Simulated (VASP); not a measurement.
# Cl (R-3m) in VASP: single point with PBE

Aim: the single point of Cl with PBE.

Everything below comes from runs of VASP 6.6.1. Logs are shortened: lines on timing, memory, paths and dates and some standing lists are left out, and cuts for length are marked.

### Step 1. The cell of the first run

It takes space group R-3m (No. 166, trigonal). The conventional cell has a = 12.231 Å, b = 12.231 Å, c = 3.904 Å, α = 90.00°, β = 90.00°, γ = 120.00°. Cl (site symmetry 2) has 4 Cl at 2.53 to 2.98 Å within 3.3 Å.

### Step 2. Single point, PBE

Contents of INCAR:

```
SYSTEM = Cl
PREC = Accurate
ENCUT = 520
EDIFF = 1E-6
ISMEAR = 0
SIGMA = 0.1
LREAL = .False.
LASPH = .True.
NELM = 60
ALGO = Normal
ISIF = 2
LWAVE = .False.
LCHARG = .False.
GGA = PE
NBANDS = 30
```

Contents of KPOINTS:

```
regular mesh
0
Gamma
  12 12 12
  0 0 0
```

Contents of POSCAR:

```
Cl
1.0
    6.1153149237      3.5306787174      1.3013482383
   -6.1153149237      3.5306787174      1.3013482383
    0.0000000000     -7.0613574348      1.3013482383
Cl
6
Direct
    0.7070335610      0.5000000000      0.2929664390
    0.2929664390      0.7070335610      0.5000000000
    0.5000000000      0.2929664390      0.7070335610
    0.2929664390      0.5000000000      0.7070335610
    0.7070335610      0.2929664390      0.5000000000
    0.5000000000      0.7070335610      0.2929664390
```

Potentials or basis: VASP PAW PBE potentials, release 64 (Cl).

Launch:

```console
cat potpaw_PBE.64/Cl/POTCAR > POTCAR
mpirun -np 1 vasp_std > vasp.out
```

OUTCAR:

```text
SYSTEM = Cl
   PREC = Accurate
   ENCUT = 520
   EDIFF = 1E-6
   ISMEAR = 0
   LREAL = .False.
   LASPH = .True.
   NELM = 60
   ISIF = 2
   GGA = PE

 ion  position               nearest neighbor table
   1  0.707  0.500  0.293-   6 2.53   5 2.53
   2  0.293  0.707  0.500-   4 2.53   6 2.53
   3  0.500  0.293  0.707-   4 2.53   5 2.53
   4  0.293  0.500  0.707-   3 2.53   2 2.53
   5  0.707  0.293  0.500-   1 2.53   3 2.53
   6  0.500  0.707  0.293-   1 2.53   2 2.53

  LATTYP: Found a trigonal (rhomboedric) cell.
 ALAT       =     7.1802699155
 COS(alpha) =    -0.4507283875

  Lattice vectors:

 A1 = (   6.1153149237,   3.5306787174,   1.3013482383)
 A2 = (  -6.1153149237,   3.5306787174,   1.3013482383)
 A3 = (   0.0000000000,  -7.0613574348,   1.3013482383)

Analysis of symmetry for initial positions (statically):
=====================================================================
 Subroutine PRICEL returns:
 Original cell was already a primitive cell.

 Routine SETGRP: Setting up the symmetry group for a
 trigonal (rhombohedral) supercell.

 Subroutine GETGRP returns: Found 12 space group operations
 (whereof 12 operations were pure point group operations)
 out of a pool of 12 trial point group operations.

The static configuration has the point symmetry D_3d.

Analysis of symmetry for dynamics (positions and initial velocities):
=====================================================================
 Subroutine PRICEL returns:
 Original cell was already a primitive cell.

 Routine SETGRP: Setting up the symmetry group for a
 trigonal (rhombohedral) supercell.

 Subroutine GETGRP returns: Found 12 space group operations
 (whereof 12 operations were pure point group operations)
 out of a pool of 12 trial point group operations.

The dynamic configuration has the point symmetry D_3d.

 Subroutine INISYM returns: Found 12 space group operations
 (whereof 12 operations are pure point group operations),
 and found     1 'primitive' translations

----------------------------------------------------------------------------------------

                                     Primitive cell

  volume of cell :     168.5861

  direct lattice vectors                    reciprocal lattice vectors
     6.115314924  3.530678717  1.301348238     0.081761938  0.047205277  0.256144607
    -6.115314924  3.530678717  1.301348238    -0.081761938  0.047205277  0.256144607
[... 95 lines left out ...]
   EDIFFG = 0.1E-04   stopping-criterion for IOM
   NSW    =      0    number of steps for IOM
   IBRION =     -1    ionic relax: 0-MD 1-quasi-New 2-CG
   NFREE  =      0    steps in history (QN), initial steepest desc. (CG)
   ISIF   =      2    stress and relaxation
   ISYM   =      2    0-nonsym 1-usesym 2-fastsym
   POTIM  = 0.5000    time-step for ionic-motion
   TEBEG  =    0.0;   TEEND  =   0.0 temperature during run
   PSTRESS=    0.0 pullay stress
   NELECT =      42.0000    total number of electrons
   NUPDOWN=      -1.0000    fix difference up-down
   EMIN   =  10.00;   EMAX   =-10.00  energy-range for DOS
   EFERMI =   0.00;   METHOD = LEGACY
   ISMEAR =     0;   SIGMA  =   0.10  broadening in eV -4-tet -1-fermi 0-gaus
   EFERMI_NEDOS =   21; number of points for ismear=-14 and -15
   IALGO  =     38    algorithm
   IMIX   =      4    mixing-type and parameters
     AMIX     =   0.40;   BMIX     =  1.00
     AMIX_MAG =   1.60;   BMIX_MAG =  1.00
  volume/ion in A,a.u.               =      28.10       189.61
  Fermi-wavevector in a.u.,A,eV,Ry     =   1.030111  1.946627 14.437530  1.061129
  Thomas-Fermi vector in A             =   2.164193
   LORBIT       =      0    0 simple, 1 ext, 2 COOP (PROOUT), +10 PAW based schemes
   GGA     = PE    functional components
   LHFCALC =     F    Hartree Fock is set to
   AEXX    =    0.0000 exact exchange contribution
   IVDW    =     0    specifies the selected vdW correction
   LEPSILON=     F    determine dielectric tensor
   LRPA    =     F    only Hartree local field effects (RPA)
 non-spin polarized calculation
 Gauss-broadening in eV      SIGMA  =   0.10
  energy-cutoff  :      520.00
  volume of cell :      168.59
 maximum number of plane-waves:      4567
 NGX is ok and might be reduce to    54

 number of electron      41.9999997 magnetization

 Free energy of the ion-electron system (eV)
  ---------------------------------------------------
  ext. energy  EPLUGINS =         0.00000000
  ---------------------------------------------------
  free energy    TOTEN  =        -7.56271330 eV

  energy without entropy =       -7.52756568  energy(sigma->0) =       -7.54513949

 E-fermi :  -0.0083     XC(G=0):  -7.8945

 val. band max:       -0.0089792396   @ k =  -0.3333  -0.3333   0.2500
 cond. band min:      -0.0067366705   @ k =  -0.4167   0.4167   0.3333
 fundamental gap:      0.0022425691
 Fermi energy:        -0.0082759558

 k-point     1 :       0.0000    0.0000    0.0000
  band No.  band energies     occupation
      1     -15.8135      2.00000
      2     -14.6937      2.00000
      3     -14.6937      2.00000
      4     -13.7106      2.00000
      5     -13.7106      2.00000
      6     -13.6746      2.00000
[... 781 lines left out ...]
     29       9.4392      0.00000
     30       9.7554      0.00000

 [... further k-points ...]

------------------------ aborting loop because EDIFF is reached ----------------------------------------

  FORCE on cell =-STRESS in cart. coord.  units (eV):
  Direction    XX          YY          ZZ          XY          YZ          ZX
  --------------------------------------------------------------------------------------
  -------------------------------------------------------------------------------------
  Total       -0.0879777     -0.0879777     -0.0969633      0.0000000      0.0000000     -0.0000000
  in kB       -0.8361060     -0.8361060     -0.9215020      0.0000000      0.0000000     -0.0000000
  external PRESSURE =      -0.8645713 kB  Pullay stress =       0.0000000 kB

 VOLUME and BASIS-vectors are now :
 -----------------------------------------------------------------------------
  energy-cutoff  :      520.00
  volume of cell :      168.59
      direct lattice vectors                 reciprocal lattice vectors
     6.115314924  3.530678717  1.301348238     0.081761938  0.047205277  0.256144607
    -6.115314924  3.530678717  1.301348238    -0.081761938  0.047205277  0.256144607
     0.000000000 -7.061357435  1.301348238     0.000000000 -0.094410554  0.256144607

 POSITION                                       TOTAL-FORCE (eV/Angst)
 -----------------------------------------------------------------------------------
      1.26608      2.19291      1.95202        -0.000509     -0.000882      0.000000
     -2.53215      0.00000      1.95202         0.001019     -0.000000     -0.000000
      1.26608     -2.19291      1.95202        -0.000509      0.000882      0.000000
     -1.26608     -2.19291      1.95202         0.000509      0.000882      0.000000
      2.53215      0.00000      1.95202        -0.001019     -0.000000      0.000000
     -1.26608      2.19291      1.95202         0.000509     -0.000882      0.000000
 -----------------------------------------------------------------------------------
    total drift:                                0.000000      0.000000     -0.000000

  FREE ENERGIE OF THE ION-ELECTRON SYSTEM (eV)
  ---------------------------------------------------
  free  energy   TOTEN  =        -7.5627132989 eV

  energy  without entropy=       -7.5275656759  energy(sigma->0) =       -7.54513949
```

Wall time 10 min (1 thread of Intel Xeon 6975P-C (Granite Rapids), shared host); peak memory 0.81 GiB.

What came out:

| Property | Result |
| --- | --- |
| Free energy | -7.5627 eV |
| Pressure | -0.1 GPa |
| Band gap on the k mesh | zero (bands 21 and 22 overlap by 0.47 eV) |

Caveat: this functional lacks dispersion, which holds the molecules together, so the pressure and a relaxed volume are unreliable.
